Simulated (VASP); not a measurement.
# Ba (Fm-3m) in VASP: notebook, part 2 of 2

VASP 6.6.1.

## (3) Single point, PBEsol

Input file INCAR:

```
  PREC = Accurate
  ENCUT = 520
  EDIFF = 1E-6
  ISMEAR = 0
  SIGMA = 0.15
  LREAL = False
  LASPH = True
  NELM = 60
  ALGO = Fast
  ISIF = 2
  LWAVE = False
  LCHARG = False
  GGA = PS
  NBANDS = 11
```

Input file KPOINTS:

```
regular mesh
0
Gamma
  14 14 14
```

Input file POSCAR:

```
Ba
1.0
    0.0000000000      3.0814481990      3.0814481990
    3.0814481990      0.0000000000      3.0814481990
    3.0814481990      3.0814481990      0.0000000000
Ba
1
Direct
    0.0000000000      0.0000000000      0.0000000000
```

Potentials or basis: VASP PAW PBE potentials, release 64 (Ba_sv).

Launch:

```console
$ cat potpaw_PBE.64/Ba_sv/POTCAR > POTCAR
$ mpirun -np 1 vasp_std > vasp.out
```

OUTCAR:

```text
PREC = Accurate
   ENCUT = 520
   EDIFF = 1E-6
   ISMEAR = 0
   LREAL = False
   LASPH = True
   NELM = 60
   ISIF = 2
   GGA = PS

 ion  position               nearest neighbor table
   1  0.000  0.000  0.000-

  LATTYP: Found a face centered cubic cell.
 ALAT       =     6.1628963980

  Lattice vectors:

 A1 = (   0.0000000000,   3.0814481990,   3.0814481990)
 A2 = (   3.0814481990,   0.0000000000,   3.0814481990)
 A3 = (   3.0814481990,   3.0814481990,   0.0000000000)

Analysis of symmetry for initial positions (statically):
=====================================================================
 Subroutine PRICEL returns:
 Original cell was already a primitive cell.

 Routine SETGRP: Setting up the symmetry group for a
 face centered cubic supercell.

 Subroutine GETGRP returns: Found 48 space group operations
 (whereof 48 operations were pure point group operations)
 out of a pool of 48 trial point group operations.

The static configuration has the point symmetry O_h .

Analysis of symmetry for dynamics (positions and initial velocities):
[... 167 lines left out ...]
      1     -26.9277      2.00000
      2     -11.8167      2.00000
      3     -11.8167      2.00000
      4     -11.8167      2.00000
      5      -1.0211      2.00000
      6       3.6569      0.00000
      7       3.6569      0.00000
      8       3.6569      0.00000
      9       5.3748      0.00000
     10       5.3748      0.00000
     11       7.9862      0.00000
[... 309 lines left out ...]
 k-point    24 :       0.2857    0.1429    0.0000
  band No.  band energies     occupation
      1     -26.8944      2.00000
      2     -12.1200      2.00000
      3     -11.8966      2.00000
      4     -11.8909      2.00000
      5       0.2206      2.00000
      6       2.5992      0.00000
      7       3.6113      0.00000
      8       4.1753      0.00000
      9       4.8157      0.00000
     10       5.8836      0.00000
     11       9.1293      0.00000

 [... further k-points ...]

------------------------ aborting loop because EDIFF is reached ----------------------------------------

  FORCE on cell =-STRESS in cart. coord.  units (eV):
  Direction    XX          YY          ZZ          XY          YZ          ZX
  --------------------------------------------------------------------------------------
  -------------------------------------------------------------------------------------
  Total        0.0254036      0.0254036      0.0254036     -0.0000000     -0.0000000      0.0000000
  in kB        0.6955231      0.6955231      0.6955231     -0.0000000     -0.0000000      0.0000000
  external PRESSURE =       0.6955231 kB  Pullay stress =       0.0000000 kB

 VOLUME and BASIS-vectors are now :
 -----------------------------------------------------------------------------
  energy-cutoff  :      520.00
  volume of cell :       58.52
      direct lattice vectors                 reciprocal lattice vectors
     0.000000000  3.081448199  3.081448199    -0.162261368  0.162261368  0.162261368
     3.081448199  0.000000000  3.081448199     0.162261368 -0.162261368  0.162261368
     3.081448199  3.081448199  0.000000000     0.162261368  0.162261368 -0.162261368

 POSITION                                       TOTAL-FORCE (eV/Angst)
 -----------------------------------------------------------------------------------
      0.00000      0.00000      0.00000         0.000000      0.000000      0.000000
 -----------------------------------------------------------------------------------
    total drift:                                0.000000      0.000000      0.000000

  FREE ENERGIE OF THE ION-ELECTRON SYSTEM (eV)
  ---------------------------------------------------
  free  energy   TOTEN  =        -2.1405534062 eV

  energy  without entropy=       -2.1224151802  energy(sigma->0) =       -2.13148429
```

OSZICAR:

```text
N       E                     dE             d eps       ncg     rms          rms(c)
DAV:   1     0.512102732039E+02    0.51210E+02   -0.42198E+03  2288   0.748E+02
DAV:   2     0.335006758069E+00   -0.50875E+02   -0.49537E+02  2745   0.138E+02
DAV:   3    -0.207494195046E+01   -0.24099E+01   -0.23911E+01  2936   0.297E+01
DAV:   4    -0.214306843920E+01   -0.68126E-01   -0.67985E-01  2888   0.467E+00
DAV:   5    -0.214550400748E+01   -0.24356E-02   -0.24353E-02  3118   0.702E-01    0.174E+00
RMM:   6    -0.214237270612E+01    0.31313E-02   -0.30307E-03  2490   0.547E-01    0.104E+00
RMM:   7    -0.214031742349E+01    0.20553E-02   -0.76236E-03  2816   0.849E-01    0.364E-02
RMM:   8    -0.214052867177E+01   -0.21125E-03   -0.14700E-03  3404   0.182E-01    0.235E-02
RMM:   9    -0.214054931092E+01   -0.20639E-04   -0.13983E-04  3350   0.538E-02    0.179E-02
RMM:  10    -0.214055328814E+01   -0.39772E-05   -0.23144E-05  3372   0.250E-02    0.541E-03
RMM:  11    -0.214055340621E+01   -0.11807E-06   -0.31065E-06  2352   0.105E-02
   1 F= -.21405534E+01 E0= -.21314843E+01  d E =-.181382E-01
```

Run time: 35 s. Hardware: 1 thread of Intel Xeon Platinum 8259CL at 2.50GHz (Skylake/Cascade Lake), shared host; peak memory 0.22 GiB.

What came out:

- Free energy: -2.1406 eV
- Pressure: 0.1 GPa
- Band gap on the k mesh: zero (bands 5 and 6 overlap by 0.39 eV)

Caveat: the PAW data sets were made with another functional, which shifts forces and pressure a little; spin-orbit coupling is left out, which moves the levels of the heavy elements.

## (4) Relaxation of cell and atoms, PBEsol

Input file INCAR:

```
ALGO = Normal
EDIFF = 1E-7
EDIFFG = -0.005
ENCUT = 600
GGA = PS
IBRION = 2
ISIF = 3
ISMEAR = 0
LASPH = T
LCHARG = F
LREAL = F
LWAVE = F
NELM = 80
NSW = 100
PREC = Accurate
SIGMA = 0.1
```

Input file KPOINTS:

```
k-points
0
Gamma
  12 12 12
```

POSCAR is that of step 3.

Launch:

```console
$ cat potpaw_PBE.64/Ba_sv/POTCAR > POTCAR
$ mpirun -np 1 vasp_std > vasp.out
```

Run time: 45 s. Hardware: 1 thread of Intel Xeon Platinum 8259CL at 2.50GHz (Skylake/Cascade Lake), shared host; peak memory 0.23 GiB.

Results (log left out):

| Quantity | Value |
| --- | --- |
| Free energy | -2.1356 eV |
| Relaxed volume | 58.75 Å³/atom |
| Relaxed cell | a = 4.363 Å, b = 4.363 Å, c = 4.363 Å, α = 60.00°, β = 60.00°, γ = 60.00° |
| Space group after relaxing (to 0.1 Å) | Fm-3m (No. 225) |
| Energy gained by relaxing | 0.1 meV/atom |
| Ionic steps | 2 |
| Pressure after relaxing | 0.0 GPa |
| Band gap on the k mesh | zero (bands 5 and 6 overlap by 0.41 eV) |

Final structure:
```yaml
crystal:
  lattice:
    - [0.00000, 3.08544, 3.08544]
    - [3.08544, 0.00000, 3.08544]
    - [3.08544, 3.08544, 0.00000]
  atoms:
    - { symbol: Ba, position: [0.00000, 0.00000, 0.00000] }
```

Levels at points of the mesh, in eV from the Fermi level:
```tsv
k point	band 3	band 4	band 5	band 6	band 7	band 8
(0.00, 0.00, 0.00)	-13.64	-13.64	-2.84	1.84	1.84	1.84
(0.50, 0.00, 0.00)	-13.72	-13.72	-1.01	1.28	1.68	1.68
(0.50, 0.50, 0.00)	-13.85	-13.85	-0.91	-0.25	2.35	4.89
```

Caveat: the PAW data sets were made with another functional, which shifts forces and pressure a little; spin-orbit coupling is left out, which moves the levels of the heavy elements.

## (5) The runs side by side

```tsv
task	cell	k mesh	cutoff (eV)	smearing	gap on the mesh (eV)	pressure (GPa)
single point	as given	12 × 12 × 12	520	gaussian 0.1 eV	none	0.1
single point	as given	14 × 14 × 14	520	gaussian 0.15 eV	none	0.1
relaxation of cell and atoms	relaxed	12 × 12 × 12	600	gaussian 0.1 eV	none	0.0
```

Alike in all rows: level PBEsol; potentials or basis VASP PAW PBE potentials, release 64 (Ba_sv); no spin polarisation.

Caveats: the PAW data sets were made with another functional, which shifts forces and pressure a little; spin-orbit coupling is left out, which moves the levels of the heavy elements.

Total energies depend on the potentials used, so only differences within one code and one set of settings carry meaning.
